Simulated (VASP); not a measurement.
Crystal: Ta2N.

```
CELL_PARAMETERS angstrom
3.11286 0.00000 0.00000
-1.55643 2.69582 0.00000
0.00000 0.00000 4.86984
ATOMIC_POSITIONS crystal
Ta 0.33333 0.66667 0.25471
Ta 0.66667 0.33333 0.74529
N 0.00000 0.00000 0.00000
```

* Program: VASP 6.6.1
* Task: relaxation of cell and atoms
* Functional: PBEsol
* Potentials or basis: VASP PAW PBE potentials, release 64 (Ta_pv, N)
* Cutoff: 600 eV
* k mesh: 10 × 10 × 6
* Occupations: fermi-dirac, width 0.05 eV
* Spin: no spin polarisation

At the start: pressure -8.7 GPa; volume 13.62 Å³/atom.

Task: How do energy, volume and symmetry change on relaxing?

Result: Over 16 steps the energy falls by 11.6 meV/atom and the volume is 13.21 Å³/atom (-3.0 %); space group P-3m1 (No. 164, to 0.1 Å) before and after.

The path:
```csv
step,energy change (eV),largest force (eV/Å),pressure (GPa),volume (Å³)
1,0.0000,0.2488,-8.71,40.87
2,0.2265,0.8487,29.06,36.64
3,-0.0347,0.0130,-0.27,39.69
4,-0.0347,0.0059,-0.06,39.66
5,-0.0347,0.0005,0.13,39.63
6,-0.0348,0.0040,-0.21,39.68
7,-0.0348,0.0029,-0.18,39.68
8,-0.0348,0.0164,-0.05,39.66
9,-0.0348,0.0188,-0.02,39.65
10,-0.0348,0.0180,-0.01,39.66
11,-0.0348,0.0171,-0.02,39.66
12,-0.0348,0.0167,-0.03,39.66
13,-0.0348,0.0090,0.01,39.65
14,-0.0348,0.0030,0.06,39.64
15,-0.0348,0.0061,-0.04,39.65
16,-0.0348,0.0025,-0.01,39.64
```

Final structure:
```xyz
3
Lattice="3.0779 0.0000 0.0000 -1.5390 2.6656 0.0000 0.0000 0.0000 4.8321" Properties=species:S:1:pos:R:3 pbc="T T T"
Ta    0.0000    1.7770    1.2289
Ta    1.5390    0.8885    3.6032
N     0.0000    0.0000    0.0000
```

Caveat: the PAW data sets were made with another functional, which shifts forces and pressure a little.

Time and hardware: the PBEsol cell relaxation behind this (3 atoms in its input) took 5.1 min on one MPI rank of AMD EPYC 7R13 (Zen 3). Launch command: `mpirun -np 1 vasp_std > vasp.out`. The host was shared with other jobs, which can slow a run.
